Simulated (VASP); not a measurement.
A run of VASP 6.6.1 is set up as follows.

File INCAR:

```
SYSTEM = Ta3B2N
  PREC = Accurate
  ENCUT = 800
  EDIFF = 1E-7
  ISMEAR = 0
  SIGMA = 0.1
  LREAL = .False.
  LASPH = .True.
  NELM = 300
  ALGO = All
  ISIF = 3
  LWAVE = .False.
  LCHARG = .False.
  GGA = PE
  IBRION = 2
  NSW = 90
  EDIFFG = -0.04
  GGA_COMPAT = .False.
  NELMIN = 4
  ISEARCH = 1
  KPAR = 4
```

Contents of KPOINTS:

```
Automatic mesh
0
Gamma
  4 4 4
  0 0 0
```

The input POSCAR:

```
Ta3B2N
1.0
    3.7995980100      0.0000000000      0.0000000000
    0.0000000000      3.7995980100      0.0000000000
    0.0000000000      0.0000000000      6.4126786900
Ta B N
3 2 1
Direct
    0.0000000000      0.0000000000      0.2270120100
    0.0000000000      0.0000000000      0.7729879900
    0.5000000000      0.5000000000      0.5000000000
    0.0000000000      0.0000000000      0.5000000000
    0.5000000000      0.5000000000      0.0000000000
    0.0000000000      0.0000000000      0.0000000000
```

Potentials or basis: VASP PAW PBE potentials, release 64 (Ta_pv, B, N).

Launch:

```bash
$ cat potpaw_PBE.64/Ta_pv/POTCAR potpaw_PBE.64/B/POTCAR potpaw_PBE.64/N/POTCAR > POTCAR
$ mpirun -np 4 vasp_std > vasp.out
```

(1) Estimate the relaxed volume.

(2) Estimate the band gap on the k mesh.

## Answers

(1) 13.35 Å³/atom.

(2) zero (bands 22 and 23 overlap by 1.06 eV).

Caveat: the k points lie up to 0.52 Å⁻¹ apart in the final cell, too coarse for converged energies and pressures of a metal; a cell axis changed by over 15 % at a fixed basis, so the end point is rough; spin-orbit coupling is left out, which moves the levels of the heavy elements.

Timing: the PBE cell relaxation behind this (6 atoms in its input) needed 48 min of wall time on 4 MPI ranks of Intel Xeon 6975P-C (Granite Rapids). The host was shared with other jobs, which can slow a run.
